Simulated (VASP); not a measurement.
# Mg2C3 (C2/m) in VASP: electric field gradients with PBE

Aim: the electric field gradients of Mg2C3 with PBE.

All numbers are computed with VASP 6.6.1; they aren't measurements. Logs are shortened: lines on timing, memory, paths and dates and some standing lists are left out, and cuts for length are marked.

### Step 1. The cell of the first run

Symmetry: C2/m, No. 12, monoclinic system. The conventional cell has a = 4.831 Å, b = 4.700 Å, c = 4.987 Å, α = 90.00°, β = 104.25°, γ = 90.00°. Mg (site symmetry m) has 11 C at 2.24 to 3.45 Å and 9 Mg at 3.04 to 3.37 Å within 3.5 Å. C (site symmetry m) has 1 C at 1.34 Å within 1.8 Å. C (site symmetry 2/m) has 2 C at 1.34 Å within 1.8 Å.

### Step 2. Electric field gradients, PBE

The input, INCAR:

```
PREC = Accurate
ENCUT = 620
EDIFF = 1E-8
ISMEAR = -1
SIGMA = 0.05
LREAL = False
LASPH = True
NELM = 120
ALGO = Normal
ISIF = 2
LWAVE = False
LCHARG = False
GGA = PE
LEFG = True
NBANDS = 24
GGA_COMPAT = False
```

The input, KPOINTS:

```
Automatic mesh
0
Gamma
  9 9 6
```

The input, POSCAR:

```
Mg2C3
1.0
    2.4155000000     -2.3500000000      0.0000000000
    2.4155000000      2.3500000000      0.0000000000
   -1.2270700000      0.0000000000      4.8332800000
Mg C
2 3
Direct
    0.8087000000      0.8087000000      0.2011000000
    0.1913000000      0.1913000000      0.7989000000
    0.2989000000      0.2989000000      0.2615000000
    0.7011000000      0.7011000000      0.7385000000
    0.5000000000      0.5000000000      0.5000000000
```

Potentials or basis: VASP PAW PBE potentials, release 64 (Mg_sv, C).

Launch:

```
cat potpaw_PBE.64/Mg_sv/POTCAR potpaw_PBE.64/C/POTCAR > POTCAR
mpirun -np 1 vasp_std > vasp.out
```

OUTCAR:

```text
PREC = Accurate
   ENCUT = 620
   EDIFF = 1E-8
   ISMEAR = -1
   LREAL = False
   LASPH = True
   NELM = 120
   ISIF = 2
   GGA = PE

 ion  position               nearest neighbor table
   1  0.809  0.809  0.201-
   2  0.191  0.191  0.799-
   3  0.299  0.299  0.261-   5 1.34
   4  0.701  0.701  0.739-   5 1.34
   5  0.500  0.500  0.500-   3 1.34   4 1.34

  LATTYP: Found a base centered monoclinic cell.
 ALAT       =     4.8310000000
 B/A-ratio  =     0.9728834610
 C/A-ratio  =     1.0322110763
 COS(beta)  =    -0.2460728991

  Lattice vectors:

 A1 = (   2.4155000000,  -2.3500000000,   0.0000000000)
 A2 = (   2.4155000000,   2.3500000000,   0.0000000000)
 A3 = (  -1.2270700000,   0.0000000000,   4.8332800000)

Analysis of symmetry for initial positions (statically):
=====================================================================
 Subroutine PRICEL returns:
 Original cell was already a primitive cell.

 Routine SETGRP: Setting up the symmetry group for a
 base centered monoclinic supercell.

 Subroutine GETGRP returns: Found  4 space group operations
 (whereof  4 operations were pure point group operations)
 out of a pool of  4 trial point group operations.

The static configuration has the point symmetry C_2h.

Analysis of symmetry for dynamics (positions and initial velocities):
=====================================================================
 Subroutine PRICEL returns:
 Original cell was already a primitive cell.

 Routine SETGRP: Setting up the symmetry group for a
 base centered monoclinic supercell.

 Subroutine GETGRP returns: Found  4 space group operations
 (whereof  4 operations were pure point group operations)
 out of a pool of  4 trial point group operations.

The dynamic configuration has the point symmetry C_2h.

 Subroutine INISYM returns: Found  4 space group operations
 (whereof  4 operations are pure point group operations),
 and found     1 'primitive' translations

----------------------------------------------------------------------------------------

                                     Primitive cell

  volume of cell :      54.8715

  direct lattice vectors                    reciprocal lattice vectors
     2.415500000 -2.350000000  0.000000000     0.206996481 -0.212765957  0.052552133
     2.415500000  2.350000000  0.000000000     0.206996481  0.212765957  0.052552133
    -1.227070000  0.000000000  4.833280000     0.000000000  0.000000000  0.206898835

  length of vectors
     3.370035645  3.370035645  4.986611710     0.301460814  0.301460814  0.206898835

  position of ions in fractional coordinates (direct lattice)
     0.808700000  0.808700000  0.201100000
     0.191300000  0.191300000  0.798900000
     0.298900000  0.298900000  0.261500000
     0.701100000  0.701100000  0.738500000
     0.500000000  0.500000000  0.500000000

  ion indices of the primitive-cell ions
   primitive index   ion index
                 1           1
                 2           2
                 3           3
                 4           4
                 5           5

----------------------------------------------------------------------------------------

 KPOINTS: Automatic mesh

Automatic generation of k-mesh.
 Grid dimensions read from file:
 generate k-points for:    9    9    6

 Generating k-lattice:

  Cartesian coordinates                     Fractional coordinates (reciprocal lattice)
     0.022999609 -0.023640662  0.005839126     0.111111111 -0.000000000 -0.000000000
     0.022999609  0.023640662  0.005839126    -0.000000000  0.111111111 -0.000000000
     0.000000000  0.000000000  0.034483139     0.000000000  0.000000000  0.166666667

  Length of vectors
     0.033495646  0.033495646  0.034483139

  Shift w.r.t. Gamma in fractional coordinates (k-lattice)
     0.000000000  0.000000000  0.000000000

 Subroutine IBZKPT returns following result:
 ===========================================

 Found    140 irreducible k-points:

 Following reciprocal coordinates:
            Coordinates               Weight
  0.000000  0.000000  0.000000      1.000000
  0.111111 -0.000000  0.000000      4.000000
  0.222222  0.000000  0.000000      4.000000
  0.333333  0.000000  0.000000      4.000000
  0.444444  0.000000  0.000000      4.000000
  0.111111  0.111111  0.000000      2.000000
[... 16 lines left out ...]
 -0.333333  0.333333  0.000000      2.000000
  0.444444  0.444444  0.000000      2.000000
 [... further k-points ...]
   k-points           NKPTS =    140   k-points in BZ     NKDIM =    140   number of bands    NBANDS=     24
   number of dos      NEDOS =    301   number of ions     NIONS =      5
   total plane-waves  NPLWV =  31360
   dimension x,y,z NGX =    28 NGY =   28 NGZ =   40
   dimension x,y,z NGXF=    56 NGYF=   56 NGZF=   80
   ions per type =               2   3
   NGX,Y,Z   is equivalent  to a cutoff of  13.81, 13.81, 13.34 a.u.
   NGXF,Y,Z  is equivalent  to a cutoff of  27.63, 27.63, 26.67 a.u.
 SYSTEM =  unknown system
   PREC   = accura    normal or accurate (medium, high low for compatibility)
   ISTART =      0    job   : 0-new  1-cont  2-samecut
   ICHARG =      2    charge: 1-file 2-atom 10-const
   ISPIN  =      1    spin polarized calculation?
   LNONCOLLINEAR =      F non collinear calculations
   LSORBIT =      F    spin-orbit coupling
   LASPH  =      T    aspherical Exc in radial PAW
   ENCUT  =  620.0 eV  45.57 Ry    6.75 a.u.   6.84  6.84 10.12*2*pi/ulx,y,z
   NELM   =    120;   NELMIN=  2; NELMDL= -5     # of ELM steps
   EDIFF  = 0.1E-07   stopping-criterion for ELM
   LREAL  =      F    real-space projection
   EDIFFG = 0.1E-06   stopping-criterion for IOM
   NSW    =      0    number of steps for IOM
   IBRION =     -1    ionic relax: 0-MD 1-quasi-New 2-CG
   NFREE  =      0    steps in history (QN), initial steepest desc. (CG)
   ISIF   =      2    stress and relaxation
   ISYM   =      2    0-nonsym 1-usesym 2-fastsym
   POTIM  = 0.5000    time-step for ionic-motion
   TEBEG  =    0.0;   TEEND  =   0.0 temperature during run
   PSTRESS=    0.0 pullay stress
   NELECT =      32.0000    total number of electrons
   NUPDOWN=      -1.0000    fix difference up-down
   EMIN   =  10.00;   EMAX   =-10.00  energy-range for DOS
   EFERMI =   0.00;   METHOD = LEGACY
   ISMEAR =    -1;   SIGMA  =   0.05  broadening in eV -4-tet -1-fermi 0-gaus
   EFERMI_NEDOS =   21; number of points for ismear=-14 and -15
   IALGO  =     38    algorithm
   IMIX   =      4    mixing-type and parameters
     AMIX     =   0.40;   BMIX     =  1.00
     AMIX_MAG =   1.60;   BMIX_MAG =  1.00
  volume/ion in A,a.u.               =      10.97        74.06
  Fermi-wavevector in a.u.,A,eV,Ry     =   1.367758  2.584687 25.453255  1.870761
  Thomas-Fermi vector in A             =   2.493782
   LORBIT       =      0    0 simple, 1 ext, 2 COOP (PROOUT), +10 PAW based schemes
   GGA     = PE    functional components
   LHFCALC =     F    Hartree Fock is set to
   AEXX    =    0.0000 exact exchange contribution
   IVDW    =     0    specifies the selected vdW correction
   LEPSILON=     F    determine dielectric tensor
   LRPA    =     F    only Hartree local field effects (RPA)
 non-spin polarized calculation
  energy-cutoff  :      620.00
  volume of cell :       54.87
 maximum number of plane-waves:      1942
   NGX = 13   NGY = 13   NGZ = 21

 number of electron      32.0000006 magnetization

 Free energy of the ion-electron system (eV)
  ---------------------------------------------------
  ext. energy  EPLUGINS =         0.00000000
  ---------------------------------------------------
  free energy    TOTEN  =       -29.63908559 eV

  energy without entropy =      -29.63908559  energy(sigma->0) =      -29.63908559

 E-fermi :   5.3100     XC(G=0): -10.6022

 val. band max:        4.4171314007   @ k =   0.0000   0.0000   0.5000
 cond. band min:       6.2059603077   @ k =   0.4444   0.4444   0.3333
 fundamental gap:      1.7888289070
 Fermi energy:         5.3100457962

 k-point     1 :       0.0000    0.0000    0.0000
  band No.  band energies     occupation
      1     -70.7894      2.00000
      2     -70.7851      2.00000
      3     -37.5908      2.00000
      4     -37.5631      2.00000
      5     -37.5537      2.00000
      6     -37.5409      2.00000
[... 16 lines left out ...]
     23      13.5751      0.00000
     24      14.6878      0.00000

 k-point     2 :       0.1111   -0.0000    0.0000
  band No.  band energies     occupation
      1     -70.7892      2.00000
      2     -70.7852      2.00000
      3     -37.5902      2.00000
      4     -37.5640      2.00000
      5     -37.5537      2.00000
      6     -37.5419      2.00000
[... 16 lines left out ...]
     23      13.3032      0.00000
     24      14.7501      0.00000

 k-point     3 :       0.2222    0.0000    0.0000
  band No.  band energies     occupation
      1     -70.7887      2.00000
      2     -70.7854      2.00000
      3     -37.5887      2.00000
      4     -37.5661      2.00000
      5     -37.5538      2.00000
      6     -37.5446      2.00000
[... 16 lines left out ...]
     23      13.1582      0.00000
     24      14.8475      0.00000
[... 514 lines left out ...]
 k-point    23 :      -0.3333    0.3333    0.0000
  band No.  band energies     occupation
      1     -70.7872      2.00000
      2     -70.7859      2.00000
      3     -37.5829      2.00000
      4     -37.5706      2.00000
      5     -37.5622      2.00000
      6     -37.5462      2.00000
[... 16 lines left out ...]
     23      14.5501      0.00000
     24      14.7768      0.00000

 k-point    24 :       0.4444    0.4444    0.0000
  band No.  band energies     occupation
      1     -70.7866      2.00000
      2     -70.7861      2.00000
      3     -37.5799      2.00000
      4     -37.5714      2.00000
      5     -37.5637      2.00000
      6     -37.5479      2.00000
[... 16 lines left out ...]
     23      15.1609      0.00000
     24      16.4578      0.00000

 [... further k-points ...]

------------------------ aborting loop because EDIFF is reached ----------------------------------------

  FORCE on cell =-STRESS in cart. coord.  units (eV):
  Direction    XX          YY          ZZ          XY          YZ          ZX
  --------------------------------------------------------------------------------------
  -------------------------------------------------------------------------------------
  Total       -0.1622914      0.0187370     -0.4031962      0.0000000      0.0000000     -0.3901043
  in kB       -4.7387006      0.5470954    -11.7728114      0.0000000      0.0000000    -11.3905453
  external PRESSURE =      -5.3214722 kB  Pullay stress =       0.0000000 kB

 VOLUME and BASIS-vectors are now :
 -----------------------------------------------------------------------------
  energy-cutoff  :      620.00
  volume of cell :       54.87
      direct lattice vectors                 reciprocal lattice vectors
     2.415500000 -2.350000000  0.000000000     0.206996481 -0.212765957  0.052552133
     2.415500000  2.350000000  0.000000000     0.206996481  0.212765957  0.052552133
    -1.227070000  0.000000000  4.833280000     0.000000000  0.000000000  0.206898835

 POSITION                                       TOTAL-FORCE (eV/Angst)
 -----------------------------------------------------------------------------------
      3.66007      0.00000      0.97197         0.029185      0.000000     -0.071294
     -0.05614      0.00000      3.86131        -0.029185      0.000000      0.071294
      1.12311      0.00000      1.26390         0.206196      0.000000      0.400499
      2.48082      0.00000      3.56938        -0.206196      0.000000     -0.400499
      1.80197      0.00000      2.41664         0.000000      0.000000     -0.000000
 -----------------------------------------------------------------------------------
    total drift:                                0.000000      0.000000     -0.000000

  FREE ENERGIE OF THE ION-ELECTRON SYSTEM (eV)
  ---------------------------------------------------
  free  energy   TOTEN  =       -29.6390855930 eV

  energy  without entropy=      -29.6390855923  energy(sigma->0) =      -29.63908559

 Electric field gradients (V/A^2)
---------------------------------------------------------------------
 ion       V_xx      V_yy      V_zz      V_xy      V_xz      V_yz
---------------------------------------------------------------------
   1       1.007    -5.308     4.301     0.000    -4.083    -0.000
   2       1.007    -5.308     4.301     0.000    -4.083    -0.000
   3       5.506     0.672    -6.177    -0.000   -11.116    -0.000
   4       5.506     0.672    -6.177     0.000   -11.116     0.000
   5       3.653    30.231   -33.884     0.000   -35.761     0.000
---------------------------------------------------------------------

 Electric field gradients after diagonalization (V/A^2)
 (convention: |V_zz| > |V_xx| > |V_yy|)
----------------------------------------------------------------------
 ion       V_xx      V_yy      V_zz     asymmetry (V_yy - V_xx)/ V_zz
----------------------------------------------------------------------
   1      -5.308    -1.748     7.056       0.504
   2      -5.308    -1.748     7.056       0.504
   3      12.222     0.672   -12.893       0.896
   4      12.222     0.672   -12.893       0.896
   5      30.231    25.271   -55.502       0.089
----------------------------------------------------------------------

           NMR quadrupolar parameters

 Cq : quadrupolar parameter    Cq=e*Q*V_zz/h
 eta: asymmetry parameters     (V_yy - V_xx)/ V_zz
 Q  : nuclear electric quadrupole moment in mb (millibarn)
----------------------------------------------------------------------
 ion       Cq(MHz)       eta       Q (mb)
----------------------------------------------------------------------
   1       0.017       0.504       1.000
   2       0.017       0.504       1.000
   3      -0.031       0.896       1.000
   4      -0.031       0.896       1.000
   5      -0.134       0.089       1.000
----------------------------------------------------------------------
```

It took 3.7 min on 1 thread of Intel Xeon Platinum 8259CL at 2.50GHz (Skylake/Cascade Lake), shared host; peak memory 0.3 GiB.

Results:

```yaml
Free_energy: -29.6391 eV
Pressure: -0.5 GPa
Largest_force: 0.450 eV/Å
Band_gap_on_the_k_mesh: 1.79 eV (least direct gap 2.46 eV)
Largest_electric_field_gradient_by_atom: Mg +7.1; C -12.9, -55.5 (each value once) V/Å²
```

Forces in eV/Å, atoms in the order of the input:
```
Mg   0.029  0.000 -0.071
Mg  -0.029  0.000  0.071
C    0.206  0.000  0.400
C   -0.206  0.000 -0.400
C    0.000  0.000  0.000
```

Stress tensor (GPa, compression positive):
```
-0.47  0.00 -1.14
 0.00  0.05  0.00
-1.14  0.00 -1.18
```

Electric field gradients, principal values (V/Å²):
| atom | least | middle | greatest (by size) |
| --- | --- | --- | --- |
| 1 Mg | -1.748 | -5.308 | 7.056 |
| 2 Mg | -1.748 | -5.308 | 7.056 |
| 3 C | 0.672 | 12.222 | -12.893 |
| 4 C | 0.672 | 12.222 | -12.893 |
| 5 C | 25.271 | 30.231 | -55.502 |

Caveat: without QUAD_EFG the Cq values of the log hold for a quadrupole moment of 1 mb, not for the nuclei.
